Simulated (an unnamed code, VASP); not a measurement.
**Ag in VASP and in the unnamed code**

The input INCAR:

```
SYSTEM = Ag
PREC     = Accurate       ! precision mode
ENCUT    = 520            ! plane-wave cutoff, eV
EDIFF    = 1E-7           ! SCF threshold, eV
ISMEAR   = 0              ! smearing method
SIGMA    = 0.15           ! smearing width, eV
LREAL    = .False.        ! projectors in reciprocal space
LASPH    = .True.         ! aspherical terms in the spheres
NELM     = 80             ! most SCF steps
ALGO     = Normal         ! electronic algorithm
ISIF     = 2              ! what is computed and relaxed
LWAVE    = .False.        ! write WAVECAR
LCHARG   = .False.        ! write CHGCAR
GGA      = PE             ! functional
NBANDS   = 12             ! bands
```

Contents of KPOINTS:

```
regular mesh
0
Gamma
  20 20 20
  0 0 0
```

The input POSCAR:

```
Ag
1.0
    0.0000000000      1.9409450000      1.9409450000
    1.9409450000      0.0000000000      1.9409450000
    1.9409450000      1.9409450000      0.0000000000
Ag
1
Direct
    0.0000000000      0.0000000000      0.0000000000
```

Input for the unnamed code:

```yaml
crystal:
  lattice:
    - [0.0, 1.940945, 1.940945]
    - [1.940945, 0.0, 1.940945]
    - [1.940945, 1.940945, 0.0]
  atoms:
    - { symbol: Ag, position: [0.0, 0.0, 0.0] }
basis:
  ecutwfc: 420
kpoints:
  mp_grid: { grid: [20, 20, 20] }
hamiltonian:
  xc: pbe
scf:
  occupations: { method: gaussian, width: 0.15 }
output:
  forces: true
  stress: true
  eigenvalues: true
  write_density: true
  write_potential: true
  elf: true
  volumetric_format: npy
```

Change from the starting cell: strain -0.050 along x and y, -0.050 along z, atoms carried along.

Alike in both runs: task single point; functional PBE; k mesh 20 × 20 × 20; occupations gaussian, width 0.15 eV; no spin polarisation.

```csv
,VASP,unnamed code
version,VASP 6.6.1,unnamed code
potentials or method,"VASP PAW PBE potentials, release 64 (Ag)","scalar-relativistic, plane waves, PAW"
plane-wave cutoff (eV),520,420
valence electrons in the cell,11,19
```

```csv
,VASP,unnamed code,unnamed code less VASP
gap on the k mesh at the Fermi level (eV),none,none,-
pressure (GPa),31.7,32.1,+0.44
```

A gap of «none» marks a metal or a gap that the smearing closes. Both programs put the cell under a high pressure, so it lies far from rest at this level. With one functional, cell and mesh, what is left measures potentials, basis and numerics. VASP's potentials hold 11 valence electrons a cell and the unnamed code's 19, so a difference there can come from the potentials and not from the codes.

Time and hardware:

|  | VASP | unnamed code |
| --- | --- | --- |
| wall time | not given | 3.9 s |
| run on | 1 core | 1 thread |
| processor | Intel Xeon Platinum 8375C (Ice Lake) | Arm Neoverse V1 |
| launch command | `mpirun -np 1 vasp_std > vasp.out` | `dft run input.yaml --threads 1 --pin off --max-ram 2560MiB --backend cpu --events-out ev --progress --plain --runs-dir out` |

Each time is that of a single run on a shared host, so it is rough. A time includes anything else that the run computed. The unnamed code was a development build. These times show the scale of the cost.
